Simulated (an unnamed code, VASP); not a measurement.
**Two plane-wave programs on W4N**

```
W N
1.0
     4.49263    0.00000    0.00000
     0.00000    4.49263    0.00000
     0.00000    0.00000    4.67682
W N
4 1
Direct
  0.00000 0.00000 0.00000
  0.00000 0.50000 0.83554
  0.50000 0.00000 0.16446
  0.50000 0.50000 0.00000
  0.50000 0.50000 0.50000
```

Alike in both runs: task relaxation of cell and atoms; functional PBE; k mesh 4 × 4 × 4; occupations gaussian, width 0.1 eV; no spin polarisation.

|  | VASP | unnamed code |
| --- | --- | --- |
| version | VASP 6.6.1 | unnamed code |
| potentials or method | VASP PAW PBE potentials, release 64 (W_sv, N), cutoff 600 eV | scalar-relativistic, plane waves, PAW |
| valence electrons in the cell | 61 | 61 |

|  | VASP | unnamed code | unnamed code less VASP |
| --- | --- | --- | --- |
| gap on the k mesh at the Fermi level, each at its own relaxed structure (eV) | none | none | - |
| relaxed volume (Å³/atom) | 14.28 | 14.25 | -0.036 |
| relaxed length of the cell vector where the two differ most in proportion (Å) | 4.123 | 4.119 | -0.0038 |

A gap of «none» marks a metal or a gap that the smearing closes.

Neither program's run includes spin-orbit coupling. Noted on VASP's run: the volume moved by over 15 %.

Time and hardware:

- unnamed code: 35 s of wall time on 1 thread of an Intel Xeon 6975P-C (Granite Rapids), started by `dft run input.yaml --threads 1 --pin off --max-ram 2560MiB --backend cpu --events-out ev --progress --plain --runs-dir out`.

Each time is that of a single run on a shared host, so it is rough. The unnamed code's time covers its whole relaxation, of 12 steps. The unnamed code was a development build.
